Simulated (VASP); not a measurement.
Set up this calculation in VASP 6.6.1, as the native input.

| Property | Result |
| --- | --- |
| Task | single point |
| Functional | PBE |
| Dispersion | D3(BJ) |
| Potentials or basis | VASP PAW PBE potentials, release 64 (C, H, O) |
| Cutoff | 520 eV |
| k mesh | 1 × 1 × 1 |
| Occupations | fermi-dirac, width 0.05 eV |
| Spin | no spin polarisation |
| Dipole correction | no |
| Further INCAR settings | LREAL = Auto; ALGO = Normal; EDIFF = 1e-06; NBANDS = 68 |

The structure of H4C2O lies in POSCAR:

```
H4C2O
1.0
    8.6623910000      0.0000000000      0.0000000000
    0.0000000000      8.6623910000      0.0000000000
    0.0000000000      0.0000000000      8.6623910000
C H O
10 20 5
Direct
    0.2906010592      0.1139061952      0.1927643303
    0.2589931579      0.2497347441      0.2255035590
    0.3146475378      0.6152804693      0.0713659774
    0.2286666580      0.6595523107      0.1735663975
    0.2884076694      0.4291771175      0.5888328061
    0.4036414426      0.4861706196      0.6465651343
    0.8403799828      0.3030687486      0.5496173054
    0.8814771811      0.2857294251      0.4170211204
    0.5189791133      0.8844902060      0.7662664962
    0.4902110745      0.9900615200      0.8534710567
    0.2352930040      0.3604893845      0.2705604030
    0.3073862632      0.0004271338      0.1533756673
    0.1344663385      0.6648510786      0.2611980918
    0.3662614629      0.5990955615     -0.0435445595
    0.5149732909      0.5504484847      0.6721123533
    0.1858262921      0.3781981210      0.5426561789
    0.8909087572      0.2050819456      0.3208582942
    0.7977012351      0.3408758621      0.6570241403
    0.4657143738      1.0602961700      0.9524275688
    0.5742640802      0.7919522451      0.7097578486
    0.7696951107      0.6867272558      0.4731718991
    0.6159384863      0.6417973975      0.3923743456
    0.0416166853      0.2188772130      0.0827946926
   -0.0170391754      0.1861264401     -0.0783617364
    0.2826471352     -0.0775074688      0.5881863333
    0.2068943782      0.0265861931      0.4601962668
    0.0698883253      0.7869998018      0.4834692869
    0.0277175205      0.6173930500      0.5171782248
    0.8216322722      0.6644701215      0.9382744325
    0.8634221198      0.4918272565      0.9755389707
    0.6539880271      0.6786578902      0.4899109264
   -0.0356483562      0.2476914284      0.0132873245
    0.1831711360     -0.0480236923      0.5433026517
    0.0054834745      0.7000145803      0.4422681913
    0.7753863800      0.5687459733      0.9701709378
```

The input as run:

INCAR

```
PREC = Accurate
ENCUT = 520
EDIFF = 1E-6
ISMEAR = -1
SIGMA = 0.05
LREAL = Auto
LASPH = True
NELM = 120
ALGO = Normal
ISIF = 2
LWAVE = False
LCHARG = False
GGA = PE
IVDW = 12
NBANDS = 68
GGA_COMPAT = False
```

KPOINTS

```
Automatic mesh
0
Gamma
  1 1 1
```

Potentials or basis: VASP PAW PBE potentials, release 64 (C, H, O).

Launch:

```sh
$ cat potpaw_PBE.64/C/POTCAR potpaw_PBE.64/H/POTCAR potpaw_PBE.64/O/POTCAR > POTCAR
$ mpirun -np 1 vasp_gam > vasp.out
```

Results of the run:

```json
{
 "Pressure": "-0.9 GPa",
 "Largest force": "3.654 eV/Å",
 "Band gap on the k mesh": "5.04 eV",
 "Dispersion energy per atom": "-0.029 eV"
}
```

Caveat: the k points lie up to 0.73 Å⁻¹ apart; the atoms stand as in a frame of molecular dynamics.

Wall time 72 s on 1 thread of Intel(R) Xeon(R) Processor (Emerald Rapids), on a shared host, peak memory 0.52 GiB.
